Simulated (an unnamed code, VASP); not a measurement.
**Y: VASP beside the unnamed code**

File INCAR:

```
PREC = Accurate
ENCUT = 600
EDIFF = 1E-6
ISMEAR = 0
SIGMA = 0.1
LREAL = False
LASPH = True
NELM = 100
ALGO = Normal
ISIF = 3
LWAVE = False
LCHARG = False
GGA = PE
IBRION = 2
NSW = 80
EDIFFG = -0.01
```

File KPOINTS:

```
Automatic mesh
0
Gamma
  14 14 14
```

Contents of POSCAR:

```
Y
1.0
    0.0000000000      2.5269427106      2.5269427106
    2.5269427106      0.0000000000      2.5269427106
    2.5269427106      2.5269427106      0.0000000000
Y
1
Direct
    0.0000000000      0.0000000000      0.0000000000
```

Input for the unnamed code:

```yaml
crystal:
  lattice:
    - [0.0, 2.5269427106, 2.5269427106]
    - [2.5269427106, 0.0, 2.5269427106]
    - [2.5269427106, 2.5269427106, 0.0]
  atoms:
    - { symbol: "Y", position: [0.0, 0.0, 0.0] }
basis:
  ecutwfc: 420
kpoints:
  mp_grid: { grid: [14, 14, 14] }
hamiltonian:
  xc: pbe
scf:
  occupations: { method: gaussian, width: 0.1 }
output:
  forces: true
  stress: true
  eigenvalues: true
relax:
  adjacent_minimum: "off"
  f_tol: 0.01
  max_steps: 60
  cell: { stress_tol: 0.1 }
```

Alike in both runs: task relaxation of cell and atoms; functional PBE; k mesh 14 × 14 × 14; occupations gaussian, width 0.1 eV; no spin polarisation.

```csv
,VASP,unnamed code
version,VASP 6.6.1,unnamed code
potentials or method,"VASP PAW PBE potentials, release 64 (Y_sv)","scalar-relativistic, plane waves, PAW"
plane-wave cutoff (eV),600,420
valence electrons in the cell,11,11
```

|  | VASP | unnamed code | unnamed code less VASP |
| --- | --- | --- | --- |
| gap on the k mesh at the Fermi level, each at its own relaxed structure (eV) | none | none | - |
| relaxed volume (Å³/atom) | 32.37 | 32.44 | +0.067 |
| relaxed length of the cell vector where the two differ most in proportion (Å) | 3.577 | 3.580 | +0.0025 |

A gap of «none» marks a metal or a gap that the smearing closes.

How long it took:

|  | VASP | unnamed code |
| --- | --- | --- |
| wall time | not given | 6.5 s |
| run on | 1 core | 1 thread |
| processor | Intel Xeon Platinum 8259CL (Skylake/Cascade Lake) | Intel Xeon Platinum 8375C (Ice Lake) |
| launch command | `mpirun -np 1 vasp_std > vasp.out` | `dft run input.yaml --threads 1 --pin off --max-ram 2560MiB --backend cpu --events-out ev --progress --plain --runs-dir out` |

Each time is that of a single run on a host shared with other jobs, which can slow it. The unnamed code's time covers its whole relaxation, of 3 steps. The unnamed code was a development build.
